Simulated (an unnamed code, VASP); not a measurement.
Ta2AlF3: VASP beside the unnamed code

```
CELL_PARAMETERS angstrom
3.53742 0.00000 0.00000
0.00000 3.53742 0.00000
0.00000 0.00000 11.58412
ATOMIC_POSITIONS crystal
Ta 0.50000 0.50000 0.00000
Ta 0.00000 0.00000 0.50000
Al 0.00000 0.00000 0.00000
F 0.00000 0.00000 0.66127
F 0.00000 0.00000 0.33873
F 0.50000 0.50000 0.50000
```

Alike in both runs: task relaxation of cell and atoms; functional PBE; k mesh 10 × 10 × 4; occupations gaussian, width 0.1 eV; no spin polarisation.

```csv
,VASP,unnamed code
version,VASP 6.6.1,unnamed code
potentials or method,"VASP PAW PBE potentials, release 64 (Ta_sv_GW, Al, F)","scalar-relativistic, plane waves, PAW"
plane-wave cutoff (eV),700,420
valence electrons in the cell,50,50
```

The unnamed code gave:

* gap on the k mesh at the Fermi level, each at its own relaxed structure (eV): none
* relaxed volume (Å³/atom): 25.71
* relaxed length of the cell vector where the two differ most in proportion (Å): 12.277

**Question.** What did VASP give for the same quantities?

**Answer.** gap on the k mesh at the Fermi level, each at its own relaxed structure (eV): none; relaxed volume (Å³/atom): 24.24; relaxed length of the cell vector where the two differ most in proportion (Å): 11.602.

A gap of «none» marks a metal or a gap that the smearing closes. One of these differences is far larger than is usual between the two programs; its cause wasn't traced.

Neither program's run includes spin-orbit coupling.

Cost of the runs:

- unnamed code: 5.4 min of wall time on 1 thread of an Intel Xeon at 2.7 GHz, started by `dft run input.yaml --threads 1 --pin off --max-ram 2560MiB --backend cpu --events-out ev --progress --plain --runs-dir out`.

Each run was timed once on a host shared with other jobs, which can slow it. The unnamed code's time covers its whole relaxation, of 17 steps. The unnamed code was a development build. These times show the scale of the cost.
